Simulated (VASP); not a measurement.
# TiAl5 (P3m1) in VASP: notebook

TiAl5 is run at these levels: PBE; tasks: single point.

Everything below comes from runs of VASP 6.6.1. Logs are shortened: lines on timing, memory, paths and dates and some standing lists are left out, and cuts for length are marked.

### Step 1. The cell of the first run

It takes space group P3m1 (No. 156, trigonal). Conventional cell: a = 3.026 Å, b = 3.026 Å, c = 12.662 Å, α = 90.00°, β = 90.00°, γ = 120.00°. Within 3.7 Å of Ti (site symmetry 3m) lie 6 Al at 2.85 Å and 6 Ti at 3.03 Å. Al (site symmetry 3m) has 12 Al at 2.69 to 3.03 Å within 3.5 Å. Within 3.5 Å of Al (site symmetry 3m) lie 9 Al at 2.69 to 3.03 Å and 3 Ti at 2.85 Å. Within 3.5 Å of Al (site symmetry 3m) lie 9 Al at 2.69 to 3.03 Å and 3 Ti at 2.85 Å. Within 3.5 Å of Al (site symmetry 3m) lie 12 Al at 2.69 to 3.03 Å. Within 3.5 Å of Al (site symmetry 3m) lie 12 Al at 2.69 to 3.03 Å.

The cell was generated, and may not be a known phase.

### Step 2. Single point, PBE

File INCAR:

```
PREC = Accurate
ENCUT = 520
EDIFF = 1E-6
ISMEAR = 0
SIGMA = 0.1
LREAL = F
LASPH = T
NELM = 80
ALGO = Normal
ISIF = 2
LWAVE = F
LCHARG = T
GGA = PE
LELF = T
LVHAR = T
NBANDS = 22
```

File KPOINTS:

```
regular mesh
0
Gamma
  6 6 2
```

File POSCAR:

```
TiAl5
1.0
    3.0263193000      0.0000000000      0.0000000000
   -1.5131596500      2.6208693900      0.0000000000
    0.0000000000      0.0000000000     12.6617081400
Ti Al
1 5
Direct
    0.6666666700      0.3333333300      0.3387037800
    0.0000000000      0.0000000000      0.0000000000
    0.3333333300      0.6666666700      0.1612962200
    0.3333333300      0.6666666700      0.5161113300
    0.6666666700      0.3333333300      0.6774075500
    0.3333333300      0.6666666700      0.8387037800
```

Potentials or basis: VASP PAW PBE potentials, release 64 (Ti_sv, Al).

Command:

```sh
$ cat potpaw_PBE.64/Ti_sv/POTCAR potpaw_PBE.64/Al/POTCAR > POTCAR
$ mpirun -np 1 vasp_std > vasp.out
```

OUTCAR:

```text
PREC = Accurate
   ENCUT = 520
   EDIFF = 1E-6
   ISMEAR = 0
   LREAL = F
   LASPH = T
   NELM = 80
   ISIF = 2
   GGA = PE

 ion  position               nearest neighbor table
   1  0.667  0.333  0.339-   4 2.85   4 2.85   4 2.85   3 2.85   3 2.85   3 2.85
   2  0.000  0.000  0.000-   3 2.69   6 2.69   3 2.69   6 2.69   3 2.69   6 2.69
   3  0.333  0.667  0.161-   2 2.69   2 2.69   2 2.69   1 2.85   1 2.85   1 2.85
   4  0.333  0.667  0.516-   5 2.69   5 2.69   5 2.69   1 2.85   1 2.85   1 2.85
   5  0.667  0.333  0.677-   4 2.69   4 2.69   4 2.69   6 2.69   6 2.69   6 2.69
   6  0.333  0.667  0.839-   2 2.69   2 2.69   2 2.69   5 2.69   5 2.69   5 2.69

  LATTYP: Found a hexagonal cell.
 ALAT       =     3.0263193000
 C/A-ratio  =     4.1838639234

  Lattice vectors:

 A1 = (   3.0263193000,   0.0000000000,   0.0000000000)
 A2 = (  -1.5131596500,   2.6208693900,   0.0000000000)
 A3 = (   0.0000000000,   0.0000000000,  12.6617081400)

Analysis of symmetry for initial positions (statically):
=====================================================================
 Subroutine PRICEL returns:
 Original cell was already a primitive cell.

 Routine SETGRP: Setting up the symmetry group for a
 hexagonal supercell.

 Subroutine GETGRP returns: Found  6 space group operations
 (whereof  6 operations were pure point group operations)
 out of a pool of 24 trial point group operations.

The static configuration has the point symmetry C_3v.

Analysis of symmetry for dynamics (positions and initial velocities):
=====================================================================
 Subroutine PRICEL returns:
 Original cell was already a primitive cell.

 Routine SETGRP: Setting up the symmetry group for a
 hexagonal supercell.

 Subroutine GETGRP returns: Found  6 space group operations
 (whereof  6 operations were pure point group operations)
 out of a pool of 24 trial point group operations.

The dynamic configuration has the point symmetry C_3v.

 Subroutine INISYM returns: Found  6 space group operations
 (whereof  6 operations are pure point group operations),
 and found     1 'primitive' translations

----------------------------------------------------------------------------------------

                                     Primitive cell

  volume of cell :     100.4274

  direct lattice vectors                    reciprocal lattice vectors
     3.026319300  0.000000000  0.000000000     0.330434399  0.190776390  0.000000000
[... 86 lines left out ...]
   NSW    =      0    number of steps for IOM
   IBRION =     -1    ionic relax: 0-MD 1-quasi-New 2-CG
   NFREE  =      0    steps in history (QN), initial steepest desc. (CG)
   ISIF   =      2    stress and relaxation
   ISYM   =      2    0-nonsym 1-usesym 2-fastsym
   POTIM  = 0.5000    time-step for ionic-motion
   TEBEG  =    0.0;   TEEND  =   0.0 temperature during run
   PSTRESS=    0.0 pullay stress
   NELECT =      27.0000    total number of electrons
   NUPDOWN=      -1.0000    fix difference up-down
   EMIN   =  10.00;   EMAX   =-10.00  energy-range for DOS
   EFERMI =   0.00;   METHOD = LEGACY
   ISMEAR =     0;   SIGMA  =   0.10  broadening in eV -4-tet -1-fermi 0-gaus
   EFERMI_NEDOS =   21; number of points for ismear=-14 and -15
   IALGO  =     38    algorithm
   IMIX   =      4    mixing-type and parameters
     AMIX     =   0.40;   BMIX     =  1.00
     AMIX_MAG =   1.60;   BMIX_MAG =  1.00
  volume/ion in A,a.u.               =      16.74       112.95
  Fermi-wavevector in a.u.,A,eV,Ry     =   1.056603  1.996691 15.189686  1.116410
  Thomas-Fermi vector in A             =   2.191845
   LORBIT       =      0    0 simple, 1 ext, 2 COOP (PROOUT), +10 PAW based schemes
   GGA     = PE    functional components
   LHFCALC =     F    Hartree Fock is set to
   AEXX    =    0.0000 exact exchange contribution
   IVDW    =     0    specifies the selected vdW correction
   LEPSILON=     F    determine dielectric tensor
   LRPA    =     F    only Hartree local field effects (RPA)
 non-spin polarized calculation
 Gauss-broadening in eV      SIGMA  =   0.10
  energy-cutoff  :      520.00
  volume of cell :      100.43
 maximum number of plane-waves:      2748
 NGX is ok and might be reduce to    24

 number of electron      26.9999996 magnetization

 Free energy of the ion-electron system (eV)
  ---------------------------------------------------
  ext. energy  EPLUGINS =         0.00000000
  ---------------------------------------------------
  free energy    TOTEN  =       -26.46711390 eV

  energy without entropy =      -26.43589982  energy(sigma->0) =      -26.45150686

 E-fermi :   7.9250     XC(G=0): -10.3894

 val. band max:        7.9234809525   @ k =   0.3333   0.1667   0.0000
 cond. band min:       7.9651875704   @ k =   0.3333   0.3333   0.0000
 fundamental gap:      0.0417066178
 Fermi energy:         7.9250176296

 k-point     1 :       0.0000    0.0000    0.0000
  band No.  band energies     occupation
      1     -48.8556      2.00000
      2     -25.2125      2.00000
      3     -24.8664      2.00000
      4     -24.8664      2.00000
      5      -3.0935      2.00000
      6      -2.2147      2.00000
[... 339 lines left out ...]
     21      10.0457      0.00000
     22      10.7259      0.00000

------------------------ aborting loop because EDIFF is reached ----------------------------------------

  FORCE on cell =-STRESS in cart. coord.  units (eV):
  Direction    XX          YY          ZZ          XY          YZ          ZX
  --------------------------------------------------------------------------------------
  -------------------------------------------------------------------------------------
  Total       -0.9901685     -0.9901685      5.4029657      0.0000000      0.0000000      0.0000000
  in kB      -15.7967320    -15.7967320     86.1966455      0.0000000      0.0000000      0.0000000
  external PRESSURE =      18.2010605 kB  Pullay stress =       0.0000000 kB

 VOLUME and BASIS-vectors are now :
 -----------------------------------------------------------------------------
  energy-cutoff  :      520.00
  volume of cell :      100.43
      direct lattice vectors                 reciprocal lattice vectors
     3.026319300  0.000000000  0.000000000     0.330434399  0.190776390  0.000000000
    -1.513159650  2.620869390  0.000000000     0.000000000  0.381552779  0.000000000
     0.000000000  0.000000000 12.661708140     0.000000000  0.000000000  0.078978285

 POSITION                                       TOTAL-FORCE (eV/Angst)
 -----------------------------------------------------------------------------------
      1.51316      0.87362      4.28857        -0.000000      0.000000      0.150928
      0.00000      0.00000      0.00000         0.000000     -0.000000     -0.249729
     -0.00000      1.74725      2.04229         0.000000     -0.000000      0.971646
     -0.00000      1.74725      6.53485         0.000000     -0.000000     -0.919816
      1.51316      0.87362      8.57714         0.000000     -0.000000     -0.035859
     -0.00000      1.74725     10.61942         0.000000     -0.000000      0.082831
 -----------------------------------------------------------------------------------
    total drift:                               -0.000029      0.000017     -0.000392

  FREE ENERGIE OF THE ION-ELECTRON SYSTEM (eV)
  ---------------------------------------------------
  free  energy   TOTEN  =       -26.4671138960 eV

  energy  without entropy=      -26.4358998152  energy(sigma->0) =      -26.45150686
```

Wall time 30 s (1 thread of Intel Xeon Platinum 8488C (Sapphire Rapids), shared host); peak memory 0.22 GiB.

Results:

* Free energy: -26.4671 eV
* Pressure: 1.8 GPa
* Largest force: 0.972 eV/Å
* Band gap on the k mesh: zero (an odd number of electrons rules out a gap without spin polarisation)

Forces on the atoms (eV/Å):
```
Ti   0.000  0.000  0.151
Al   0.000  0.000 -0.250
Al   0.000  0.000  0.972
Al   0.000  0.000 -0.920
Al   0.000  0.000 -0.036
Al   0.000  0.000  0.083
```

Stress tensor (GPa, compression positive):
```
-1.58  0.00  0.00
 0.00 -1.58  0.00
 0.00  0.00  8.62
```

Caveat: the k points lie up to 0.40 Å⁻¹ apart, too coarse for converged energies and pressures of a metal.

### Step 3. Single point, PBE

This run uses another cell than the first one, of 16.60 Å³/atom.

File INCAR:

```
SYSTEM = TiAl5
PREC = Accurate
ENCUT = 520
EDIFF = 1E-7
ISMEAR = 0
SIGMA = 0.1
LREAL = .FALSE.
LASPH = .TRUE.
NELM = 60
ALGO = Normal
ISIF = 2
LWAVE = .FALSE.
LCHARG = .TRUE.
GGA = PE
LELF = .TRUE.
LVHAR = .TRUE.
NBANDS = 22
```

File KPOINTS:

```
Automatic mesh
0
G
  6 6 2
  0 0 0
```

File POSCAR:

```
TiAl5
1.0
    2.8643190692      0.0000000000      0.0000000000
   -1.4321595346      2.4805730785      0.0000000000
    0.0000000000      0.0000000000     14.0196596277
Ti Al
1 5
Direct
    0.6666666667      0.3333333333      0.3395679730
    0.0000000000      0.0000000000      0.0071195161
    0.3333333333      0.6666666667      0.1748718051
    0.3333333333      0.6666666667      0.5027626760
    0.6666666667      0.3333333333      0.6686774184
    0.3333333333      0.6666666667      0.8392232712
```

Potentials or basis: VASP PAW PBE potentials, release 64 (Ti_sv, Al).

Command:

```sh
$ cat potpaw_PBE.64/Ti_sv/POTCAR potpaw_PBE.64/Al/POTCAR > POTCAR
$ mpirun -np 1 vasp_std > vasp.out
```

OUTCAR:

```text
SYSTEM = TiAl5
   PREC = Accurate
   ENCUT = 520
   EDIFF = 1E-7
   ISMEAR = 0
   LREAL = .FALSE.
   LASPH = .TRUE.
   NELM = 60
   ISIF = 2
   GGA = PE

 ion  position               nearest neighbor table
   1  0.667  0.333  0.340-   4 2.82   4 2.82   4 2.82   3 2.84   3 2.84   3 2.84
   2  0.000  0.000  0.007-   3 2.88   3 2.88   3 2.88   6 2.88   6 2.88   6 2.88
   3  0.333  0.667  0.175-   1 2.84   1 2.84   1 2.84   2 2.88   2 2.88   2 2.88
   4  0.333  0.667  0.503-   1 2.82   1 2.82   1 2.82   5 2.85   5 2.85   5 2.85
   5  0.667  0.333  0.669-   4 2.85   4 2.85   4 2.85   6 2.91   6 2.91   6 2.91
   6  0.333  0.667  0.839-   2 2.88   2 2.88   2 2.88   5 2.91   5 2.91   5 2.91

  LATTYP: Found a hexagonal cell.
 ALAT       =     2.8643190692
 C/A-ratio  =     4.8945872611

  Lattice vectors:

 A1 = (   2.8643190692,   0.0000000000,   0.0000000000)
 A2 = (  -1.4321595346,   2.4805730785,   0.0000000000)
 A3 = (   0.0000000000,   0.0000000000,  14.0196596277)

Analysis of symmetry for initial positions (statically):
=====================================================================
 Subroutine PRICEL returns:
 Original cell was already a primitive cell.

 Routine SETGRP: Setting up the symmetry group for a
 hexagonal supercell.

 Subroutine GETGRP returns: Found  6 space group operations
 (whereof  6 operations were pure point group operations)
 out of a pool of 24 trial point group operations.

The static configuration has the point symmetry C_3v.

Analysis of symmetry for dynamics (positions and initial velocities):
=====================================================================
 Subroutine PRICEL returns:
 Original cell was already a primitive cell.

 Routine SETGRP: Setting up the symmetry group for a
 hexagonal supercell.

 Subroutine GETGRP returns: Found  6 space group operations
 (whereof  6 operations were pure point group operations)
 out of a pool of 24 trial point group operations.

The dynamic configuration has the point symmetry C_3v.

 Subroutine INISYM returns: Found  6 space group operations
 (whereof  6 operations are pure point group operations),
 and found     1 'primitive' translations

----------------------------------------------------------------------------------------

                                     Primitive cell

  volume of cell :      99.6118

  direct lattice vectors                    reciprocal lattice vectors
     2.864319069  0.000000000  0.000000000     0.349123116  0.201566325  0.000000000
    -1.432159535  2.480573078  0.000000000     0.000000000  0.403132651  0.000000000
     0.000000000  0.000000000 14.019659628     0.000000000  0.000000000  0.071328408

  length of vectors
     2.864319069  2.864319069 14.019659628     0.403132651  0.403132651  0.071328408

  position of ions in fractional coordinates (direct lattice)
     0.666666667  0.333333333  0.339567973
     0.000000000  0.000000000  0.007119516
     0.333333333  0.666666667  0.174871805
     0.333333333  0.666666667  0.502762676
     0.666666667  0.333333333  0.668677418
[... 41 lines left out ...]
  0.333333 -0.000000  0.000000      6.000000
  0.500000  0.000000  0.000000      3.000000
  0.166667  0.166667  0.000000      6.000000
  0.333333  0.166667  0.000000     12.000000
  0.333333  0.333333  0.000000      2.000000
  0.000000  0.000000  0.500000      1.000000
  0.166667 -0.000000  0.500000      6.000000
  0.333333 -0.000000  0.500000      6.000000
  0.500000  0.000000  0.500000      3.000000
  0.166667  0.166667  0.500000      6.000000
  0.333333  0.166667  0.500000     12.000000
  0.333333  0.333333  0.500000      2.000000
   k-points           NKPTS =     14   k-points in BZ     NKDIM =     14   number of bands    NBANDS=     22
   number of dos      NEDOS =    301   number of ions     NIONS =      6
   total plane-waves  NPLWV =  62208
   dimension x,y,z NGX =    24 NGY =   24 NGZ =  108
   dimension x,y,z NGXF=    48 NGYF=   48 NGZF=  216
   ions per type =               1   5
   NGX,Y,Z   is equivalent  to a cutoff of  13.93, 13.93, 12.81 a.u.
   NGXF,Y,Z  is equivalent  to a cutoff of  27.86, 27.86, 25.61 a.u.
 SYSTEM =  TiAl5
   PREC   = accura    normal or accurate (medium, high low for compatibility)
   ISTART =      0    job   : 0-new  1-cont  2-samecut
   ICHARG =      2    charge: 1-file 2-atom 10-const
   ISPIN  =      1    spin polarized calculation?
   LNONCOLLINEAR =      F non collinear calculations
   LSORBIT =      F    spin-orbit coupling
   LASPH  =      T    aspherical Exc in radial PAW
   ENCUT  =  520.0 eV  38.22 Ry    6.18 a.u.   5.33  5.33 26.07*2*pi/ulx,y,z
   NELM   =     60;   NELMIN=  2; NELMDL= -5     # of ELM steps
   EDIFF  = 0.1E-06   stopping-criterion for ELM
   LREAL  =      F    real-space projection
   EDIFFG = 0.1E-05   stopping-criterion for IOM
   NSW    =      0    number of steps for IOM
   IBRION =     -1    ionic relax: 0-MD 1-quasi-New 2-CG
   NFREE  =      0    steps in history (QN), initial steepest desc. (CG)
   ISIF   =      2    stress and relaxation
   ISYM   =      2    0-nonsym 1-usesym 2-fastsym
   POTIM  = 0.5000    time-step for ionic-motion
   TEBEG  =    0.0;   TEEND  =   0.0 temperature during run
   PSTRESS=    0.0 pullay stress
   NELECT =      27.0000    total number of electrons
   NUPDOWN=      -1.0000    fix difference up-down
   EMIN   =  10.00;   EMAX   =-10.00  energy-range for DOS
   EFERMI =   0.00;   METHOD = LEGACY
   ISMEAR =     0;   SIGMA  =   0.10  broadening in eV -4-tet -1-fermi 0-gaus
   EFERMI_NEDOS =   21; number of points for ismear=-14 and -15
   IALGO  =     38    algorithm
   IMIX   =      4    mixing-type and parameters
     AMIX     =   0.40;   BMIX     =  1.00
     AMIX_MAG =   1.60;   BMIX_MAG =  1.00
  volume/ion in A,a.u.               =      16.60       112.04
  Fermi-wavevector in a.u.,A,eV,Ry     =   1.059479  2.002125 15.272489  1.122496
  Thomas-Fermi vector in A             =   2.194826
   LORBIT       =      0    0 simple, 1 ext, 2 COOP (PROOUT), +10 PAW based schemes
   GGA     = PE    functional components
   LHFCALC =     F    Hartree Fock is set to
   AEXX    =    0.0000 exact exchange contribution
   IVDW    =     0    specifies the selected vdW correction
   LEPSILON=     F    determine dielectric tensor
   LRPA    =     F    only Hartree local field effects (RPA)
 non-spin polarized calculation
 Gauss-broadening in eV      SIGMA  =   0.10
  energy-cutoff  :      520.00
  volume of cell :       99.61
 maximum number of plane-waves:      2705
 NGX is ok and might be reduce to    24

 number of electron      27.0000003 magnetization

 Free energy of the ion-electron system (eV)
  ---------------------------------------------------
  ext. energy  EPLUGINS =         0.00000000
  ---------------------------------------------------
  free energy    TOTEN  =       -27.07228375 eV

  energy without entropy =      -27.04550709  energy(sigma->0) =      -27.05889542

 E-fermi :   7.9552     XC(G=0): -10.4293

 val. band max:        7.9176146943   @ k =   0.5000   0.0000   0.5000
 cond. band min:       7.9691440351   @ k =   0.3333  -0.0000   0.5000
 fundamental gap:      0.0515293408
 Fermi energy:         7.9551684555

 k-point     1 :       0.0000    0.0000    0.0000
  band No.  band energies     occupation
      1     -48.6180      2.00000
      2     -25.0065      2.00000
      3     -24.4943      2.00000
      4     -24.4943      2.00000
      5      -2.8299      2.00000
      6      -2.1774      2.00000
[... 339 lines left out ...]
     21       9.7549      0.00000
     22      10.3812      0.00000

------------------------ aborting loop because EDIFF is reached ----------------------------------------

  FORCE on cell =-STRESS in cart. coord.  units (eV):
  Direction    XX          YY          ZZ          XY          YZ          ZX
  --------------------------------------------------------------------------------------
  -------------------------------------------------------------------------------------
  Total        0.1239502      0.1239502      0.2155856      0.0000000      0.0000000     -0.0000000
  in kB        1.9936413      1.9936413      3.4675240      0.0000000      0.0000000     -0.0000000
  external PRESSURE =       2.4849356 kB  Pullay stress =       0.0000000 kB

 VOLUME and BASIS-vectors are now :
 -----------------------------------------------------------------------------
  energy-cutoff  :      520.00
  volume of cell :       99.61
      direct lattice vectors                 reciprocal lattice vectors
     2.864319069  0.000000000  0.000000000     0.349123116  0.201566325  0.000000000
    -1.432159535  2.480573078  0.000000000     0.000000000  0.403132651  0.000000000
     0.000000000  0.000000000 14.019659628     0.000000000  0.000000000  0.071328408

 POSITION                                       TOTAL-FORCE (eV/Angst)
 -----------------------------------------------------------------------------------
      1.43216      0.82686      4.76063        -0.000000      0.000000      0.001773
      0.00000      0.00000      0.09981         0.000000     -0.000000      0.001309
     -0.00000      1.65372      2.45164         0.000000     -0.000000      0.005235
     -0.00000      1.65372      7.04856         0.000000     -0.000000     -0.001684
      1.43216      0.82686      9.37463         0.000000     -0.000000     -0.011540
     -0.00000      1.65372     11.76562         0.000000     -0.000000      0.004908
 -----------------------------------------------------------------------------------
    total drift:                               -0.000000      0.000000      0.000092

  FREE ENERGIE OF THE ION-ELECTRON SYSTEM (eV)
  ---------------------------------------------------
  free  energy   TOTEN  =       -27.0722837470 eV

  energy  without entropy=      -27.0455070899  energy(sigma->0) =      -27.05889542
```

It took 46 s on 1 thread of Intel Xeon Platinum 8488C (Sapphire Rapids), shared host; peak memory 0.23 GiB.

What came out:

```
Free energy            : -27.0723 eV
Pressure               : 0.2 GPa
Largest force          : 0.012 eV/Å
Band gap on the k mesh : zero (an odd number of electrons rules out a gap without spin polarisation)
```

Forces in eV/Å, atoms in the order of the input:
```
Ti   0.000  0.000  0.002
Al   0.000  0.000  0.001
Al   0.000  0.000  0.005
Al   0.000  0.000 -0.002
Al   0.000  0.000 -0.012
Al   0.000  0.000  0.005
```

Stress tensor (GPa, compression positive):
```
0.20 0.00 0.00
0.00 0.20 0.00
0.00 0.00 0.35
```

Caveat: the k points lie up to 0.42 Å⁻¹ apart, too coarse for converged energies and pressures of a metal.

The gap in the log of VASP goes by the Fermi energy; the results here count the filled bands.